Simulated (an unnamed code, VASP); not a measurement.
## Two plane-wave programs on FeS2

```
Fe S
1.0
     4.34835    0.00000    0.00000
     0.00000    5.29912    0.00000
     0.00000    0.00000    3.32032
Fe S
2 4
Direct
  0.50000 0.50000 0.50000
  0.00000 0.00000 0.00000
  0.29376 0.87518 0.50000
  0.70624 0.12482 0.50000
  0.20624 0.37518 0.00000
  0.79376 0.62482 0.00000
```

Alike in both runs: task single point; functional PBE; k mesh 6 × 4 × 6; no spin polarisation.

|  | VASP | unnamed code |
| --- | --- | --- |
| version | VASP 6.6.1 | unnamed code |
| potentials or method | VASP PAW PBE potentials, release 64 (Fe, S) | plane waves, PAW |
| plane-wave cutoff (eV) | 600 | 420 |
| occupations | gaussian, width 0.01 eV | fixed |
| valence electrons in the cell | 40 | 56 |

```tsv
	VASP	unnamed code	unnamed code less VASP
gap on the k mesh at the Fermi level (eV)	1.07	1.09	+0.025
pressure (GPa)	11.1	10.9	-0.20
traceless stress, the component that is largest in VASP (GPa)	-0.80	-0.65	+0.155
rms of the force components (eV/Å)	0.083	0.053	-0.0300
```

Atom by atom the forces differ by 0.034 eV/Å (rms over components). VASP's potentials hold 40 valence electrons a cell and the unnamed code's 56, so a difference there can come from the potentials and not from the codes.

Cost of the runs:

|  | VASP | unnamed code |
| --- | --- | --- |
| wall time | not given | 4 s |
| run on | 1 core | 2 threads |
| processor | Intel Xeon 6975P-C (Granite Rapids) | Arm Neoverse V1 |
| launch command | `mpirun -np 1 vasp_std > vasp.out` | `dft run input.yaml --threads 2 --pin off --max-ram 3686MiB --backend cpu --events-out ev --progress --plain --runs-dir out` |

Each time is that of a single run on a host shared with other jobs, which can slow it. A time includes anything else that the run computed. The unnamed code was a development build. These times show the scale of the cost.
